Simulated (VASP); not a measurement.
A run of VASP 6.6.1:

File POSCAR:

```
BeGeSb2
1.0
    4.1745184527      0.0000000000      0.0000000000
    0.0000000000      4.1745184527      0.0000000000
    0.0000000000      0.0000000000      5.8346868276
Be Sb Ge
1 2 1
Direct
    0.0000000000      0.0000000000      0.0000000000
    0.0000000000      0.5000000000      0.2194401828
    0.5000000000      0.0000000000      0.7805598172
    0.5000000000      0.5000000000      0.5000000000
```

INCAR.step1

```
SYSTEM = BeGeSb2
ALGO = Normal
EDIFF = 1E-4
ENCUT = 520
GGA = PE
ISMEAR = -1
LASPH = .True.
LCHARG = .False.
LREAL = .False.
LWAVE = .True.
NBANDS = 21
NELM = 80
PREC = Accurate
SIGMA = 0.02
```

File INCAR.step2:

```
SYSTEM = BeGeSb2
ALGO = Normal
EDIFF = 1E-6
ENCUT = 520
ISIF = 2
ISMEAR = -1
ISTART = 1
LASPH = .True.
LCHARG = .True.
LELF = .True.
LMIXTAU = .True.
LREAL = .False.
LVHAR = .True.
LWAVE = .False.
METAGGA = R2SCAN
NBANDS = 21
NELM = 80
PREC = Accurate
SIGMA = 0.02
```

File KPOINTS:

```
k-points
0
Gamma
  4 4 4
  0 0 0
```

Potentials or basis: VASP PAW PBE potentials, release 64 (Be, Sb, Ge_d).

Command:

```console
$ cat potpaw_PBE.64/Be/POTCAR potpaw_PBE.64/Sb/POTCAR potpaw_PBE.64/Ge_d/POTCAR > POTCAR
$ cp INCAR.step1 INCAR
$ mpirun -np 1 vasp_std > vasp.out
$ cp INCAR.step2 INCAR
$ mpirun -np 1 vasp_std > vasp.out
```

Hardware: 1 thread of Intel Xeon 8259CL, on a shared host.

Q: How long does it take, and how much memory?

A: Run time: 100 s on 1 thread of Intel Xeon 8259CL, on a shared host, peak memory 0.24 GiB. Counts: k points 18.
